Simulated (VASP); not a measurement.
# AlN in VASP: further runs, part 2 of 2

VASP 6.6.1.

## (3) Single point, PBE

File INCAR:

```
  ALGO = Normal
  EDIFF = 1E-6
  ENCUT = 520
  GGA = PE
  ISIF = 2
  ISMEAR = -1
  LASPH = True
  LCHARG = False
  LREAL = Auto
  LWAVE = False
  NBANDS = 46
  NELM = 100
  PREC = Accurate
  SIGMA = 0.01
```

File KPOINTS:

```
Automatic mesh
0
Gamma
  1 1 2
  0.25 0.25 0.25
```

File POSCAR:

```
AlN
1.0
    6.2595139092      0.0000000618      0.0000000000
   -3.1297570081      5.4208980298      0.0000000000
    0.0000000000      0.0000000000      5.0174032950
Al N
8 8
Direct
    0.3335524029      0.1664661886      0.5000247806
    0.3335524029      0.6664661886      0.5000247806
    0.8335524029      0.1664661886      0.5000247806
    0.8335524029      0.6664661886      0.5000247806
    0.1664661886      0.3335524029      0.0000247806
    0.1664661886      0.8335524029      0.0000247806
    0.6664661886      0.3335524029      0.0000247806
    0.6664661886      0.8335524029      0.0000247806
    0.3319615438      0.1680198647      0.8799752194
    0.1680198647      0.3319615438      0.3799752194
    0.3319615438      0.6680198647      0.8799752194
    0.1680198647      0.8319615438      0.3799752194
    0.8319615438      0.1680198647      0.8799752194
    0.6680198647      0.3319615438      0.3799752194
    0.8319615438      0.6680198647      0.8799752194
    0.6680198647      0.8319615438      0.3799752194
```

Potentials or basis: VASP PAW PBE potentials, release 64 (Al, N).

Run with:

```console
$ cat potpaw_PBE.64/Al/POTCAR potpaw_PBE.64/N/POTCAR > POTCAR
$ mpirun -np 1 vasp_std > vasp.out
```

OUTCAR:

```text
EDIFF = 1E-6
   ENCUT = 520
   GGA = PE
   ISIF = 2
   ISMEAR = -1
   LASPH = True
   LREAL = Auto
   NELM = 100
   PREC = Accurate

 ion  position               nearest neighbor table
   1  0.334  0.166  0.500-  10 1.89   9 1.91  14 1.91  12 1.91   6 3.09   6 3.09   7 3.09   7 3.09
                             5 3.09   5 3.09   2 3.13   2 3.13   3 3.13   3 3.13   4 3.13   4 3.13
   2  0.334  0.666  0.500-  12 1.89  11 1.91  16 1.91  10 1.91   5 3.09   5 3.09   8 3.09   8 3.09
                             6 3.09   6 3.09   1 3.13   1 3.13   4 3.13   4 3.13   3 3.13   3 3.13
   3  0.834  0.166  0.500-  14 1.89  13 1.91  10 1.91  16 1.91   8 3.09   8 3.09   5 3.09   5 3.09
                             7 3.09   7 3.09   4 3.13   4 3.13   1 3.13   1 3.13   2 3.13   2 3.13
   4  0.834  0.666  0.500-  16 1.89  15 1.91  12 1.91  14 1.91   7 3.09   7 3.09   6 3.09   6 3.09
                             8 3.09   8 3.09   3 3.13   3 3.13   2 3.13   2 3.13   1 3.13   1 3.13
   5  0.166  0.334  0.000-   9 1.89  10 1.91  11 1.91  13 1.91   2 3.09   2 3.09   3 3.09   3 3.09
                             1 3.09   1 3.09   6 3.13   6 3.13   7 3.13   7 3.13   8 3.13   8 3.13
   6  0.166  0.834  0.000-  11 1.89  12 1.91   9 1.91  15 1.91   1 3.09   1 3.09   4 3.09   4 3.09
                             2 3.09   2 3.09   5 3.13   5 3.13   8 3.13   8 3.13   7 3.13   7 3.13
[... 589 lines left out ...]
     44      14.8580      0.00000
 [bands above 44 left out]

------------------------ aborting loop because EDIFF is reached ----------------------------------------

  FORCE on cell =-STRESS in cart. coord.  units (eV):
  Direction    XX          YY          ZZ          XY          YZ          ZX
  --------------------------------------------------------------------------------------
  -------------------------------------------------------------------------------------
  Total       -1.7657326     -2.8018918      2.6360882     -0.8973402     -0.0038586     -0.0022278
  in kB      -16.6166951    -26.3676295     24.8073092     -8.4445566     -0.0363120     -0.0209648
  external PRESSURE =      -6.0590051 kB  Pullay stress =       0.0000000 kB

 VOLUME and BASIS-vectors are now :
 -----------------------------------------------------------------------------
  energy-cutoff  :      520.00
  volume of cell :      170.25
      direct lattice vectors                 reciprocal lattice vectors
     6.259513909  0.000000062  0.000000000     0.159756813  0.092235641  0.000000000
    -3.129757008  5.420898030  0.000000000    -0.000000002  0.184471279  0.000000000
     0.000000000  0.000000000  5.017403295     0.000000000  0.000000000  0.199306283

 POSITION                                       TOTAL-FORCE (eV/Angst)
 -----------------------------------------------------------------------------------
      1.56688      0.90240      2.50883         0.116959     -0.069363      0.011677
      0.00200      3.61285      2.50883         0.116959     -0.069363      0.011677
      4.69663      0.90240      2.50883         0.116959     -0.069363      0.011677
      3.13176      3.61285      2.50883         0.116959     -0.069363      0.011677
     -0.00194      1.80815      0.00012        -0.118549      0.066608      0.011677
     -1.56682      4.51860      0.00012        -0.118549      0.066608      0.011677
[... 8 lines left out ...]
      3.11694      3.62127      4.41519         0.178955     -0.101483     -0.011677
      1.57764      4.50998      1.90649        -0.177364      0.104238     -0.011677
 -----------------------------------------------------------------------------------
    total drift:                               -0.000293     -0.000507      0.015015

  FREE ENERGIE OF THE ION-ELECTRON SYSTEM (eV)
  ---------------------------------------------------
  free  energy   TOTEN  =      -120.6576741045 eV

  energy  without entropy=     -120.6576741045  energy(sigma->0) =     -120.65767410
```

Wall time 91 s (1 thread of Intel Xeon Platinum 8259CL at 2.50GHz (Skylake/Cascade Lake), shared host); peak memory 0.3 GiB.

Results:

| Item | Value |
| --- | --- |
| Free energy | -120.6577 eV |
| Pressure | -0.6 GPa |
| Largest force | 0.206 eV/Å |
| Band gap on the k mesh | 5.74 eV |

Forces on the atoms (eV/Å):
```
Al   0.117 -0.069  0.012
Al   0.117 -0.069  0.012
Al   0.117 -0.069  0.012
Al   0.117 -0.069  0.012
Al  -0.119  0.067  0.012
Al  -0.119  0.067  0.012
Al  -0.119  0.067  0.012
Al  -0.119  0.067  0.012
N    0.179 -0.101 -0.012
N   -0.177  0.104 -0.012
N    0.179 -0.101 -0.012
N   -0.177  0.104 -0.012
N    0.179 -0.101 -0.012
N   -0.177  0.104 -0.012
N    0.179 -0.101 -0.012
N   -0.177  0.104 -0.012
```

Caveat: the k points lie up to 0.58 Å⁻¹ apart; a shifted mesh leaves out Γ, where band edges can lie. A k mesh can miss the band edges.
